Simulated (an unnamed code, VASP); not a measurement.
## BRu4 in VASP and in the unnamed code

```
B Ru
1.0
     2.77331    0.00000    0.00000
    -1.38665    2.40175    0.00000
     0.00000    0.00000   18.58493
B Ru
2 8
Direct
  0.66667 0.33333 0.25000
  0.33333 0.66667 0.75000
  0.33333 0.66667 0.17266
  0.33333 0.66667 0.32734
  0.66667 0.33333 0.05747
  0.33333 0.66667 0.94253
  0.66667 0.33333 0.82734
  0.66667 0.33333 0.67266
  0.33333 0.66667 0.55747
  0.66667 0.33333 0.44253
```

Alike in both runs: functional PBE; k mesh 12 × 12 × 2; occupations gaussian, width 0.1 eV; no spin polarisation.

The unnamed code relaxed the structure, and its values are those at the end. VASP's run is a single point on that final structure, the one shown.

|  | VASP | unnamed code |
| --- | --- | --- |
| version | VASP 6.6.1 | unnamed code |
| potentials or method | VASP PAW PBE potentials, release 64 (B, Ru_pv) | scalar-relativistic, plane waves, PAW |
| plane-wave cutoff (eV) | 500 | 420 |
| valence electrons in the cell | 118 | 134 |

The unnamed code gave:

| Item | Value |
| --- | --- |
| gap on the k mesh at the Fermi level (eV) | none |
| pressure (GPa) | 0.0 |
| rms of the force components (eV/Å) | 0.000 |

**Question.** What did VASP give for the same quantities?

**Answer.** gap on the k mesh at the Fermi level (eV): none; pressure (GPa): 0.0; rms of the force components (eV/Å): 0.006.

A gap of «none» marks a metal or a gap that the smearing closes. The functional is the same, so the differences come from potentials, cutoffs and numerics. VASP's potentials hold 118 valence electrons a cell and the unnamed code's 134, so a difference there can come from the potentials and not from the codes.

How long it took:

- unnamed code: 64 s of wall time on 1 thread of an Intel Xeon 6975P-C (Granite Rapids), started by `dft run input.yaml --threads 1 --pin off --max-ram 2560MiB --backend cpu --events-out ev --progress --plain --runs-dir out`.

Each run was timed once on a host shared with other jobs, which can slow it. The unnamed code's time covers its whole relaxation, of 6 steps. The unnamed code was a development build.
